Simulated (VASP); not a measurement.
Input of a VASP 6.6.1 run:

The input INCAR:

```
SYSTEM = HfSi
ALGO = Normal ; EDIFF = 1E-6
ENCUT = 500 ; GGA = PE
GGA_COMPAT = .False. ; ISIF = 2
ISMEAR = -1 ; LASPH = .True.
LCHARG = .False. ; LREAL = .False.
LWAVE = .False. ; NBANDS = 14
NELM = 120 ; PREC = Accurate
SIGMA = 0.1
```

File KPOINTS:

```
k-points
0
Gamma
  13 13 13
  0 0 0
```

The input POSCAR:

```
HfSi
1.0
    0.0000000000      2.6093524711      2.6093524711
    2.6093524711      0.0000000000      2.6093524711
    2.6093524711      2.6093524711      0.0000000000
Hf Si
1 1
Direct
    0.0000000000      0.0000000000      0.0000000000
    0.5000000000      0.5000000000      0.5000000000
```

Potentials or basis: VASP PAW PBE potentials, release 64 (Hf_pv, Si).

Command:

```bash
$ cat potpaw_PBE.64/Hf_pv/POTCAR potpaw_PBE.64/Si/POTCAR > POTCAR
$ mpirun -np 1 vasp_std > vasp.out
```

(1) What does it give for the pressure?

(2) Estimate the band gap on the k mesh.

Results:

(1) 10.7 GPa.

(2) zero (bands 7 and 8 overlap by 0.48 eV).

Caveat: the cell stands under pressure; spin-orbit coupling is left out, which moves the levels of the heavy elements.

Timing: the PBE single point behind this (2 atoms in its input) took 33 s (wall time) on one MPI rank of Intel Xeon 8481C. The host was shared, so the time is rough.
